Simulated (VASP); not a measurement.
Cr, 1 atom in the cell. Symmetry: Im-3m, No. 229, cubic system. Conventional cell: a = 2.789 Å, b = 2.789 Å, c = 2.789 Å, α = 90.00°, β = 90.00°, γ = 90.00°. Within 3.2 Å of Cr (site symmetry m-3m) lie 14 Cr at 2.41 to 2.79 Å. 

- Program: VASP 6.6.1
- Task: single point
- Functional: LDA
- Potentials or basis: VASP PAW LDA potentials, release 64 (Cr_pv)
- Cutoff: 500 eV
- k mesh: 26 × 26 × 26
- Occupations: fermi-dirac, width 0.08 eV
- Spin: collinear spin, ferromagnetic start
- Starting moments: [2.0] μB
- Dipole correction: no
- Further INCAR settings: ALGO = Normal; EDIFF = 1e-06; NBANDS = 16

Potentials or basis: VASP PAW LDA potentials, release 64 (Cr_pv).

Run with:

```sh
$ cat potpaw_LDA.64/Cr_pv/POTCAR > POTCAR
$ mpirun -np 1 vasp_std > vasp.out
```

Hardware: 1 thread of Intel Xeon 8481C (shared host).

How long does it take, and how much memory?

It took 3.2 min on 1 thread of Intel Xeon 8481C, on a shared host, peak memory 0.22 GiB. Counts: scf iterations 14, k points 511.
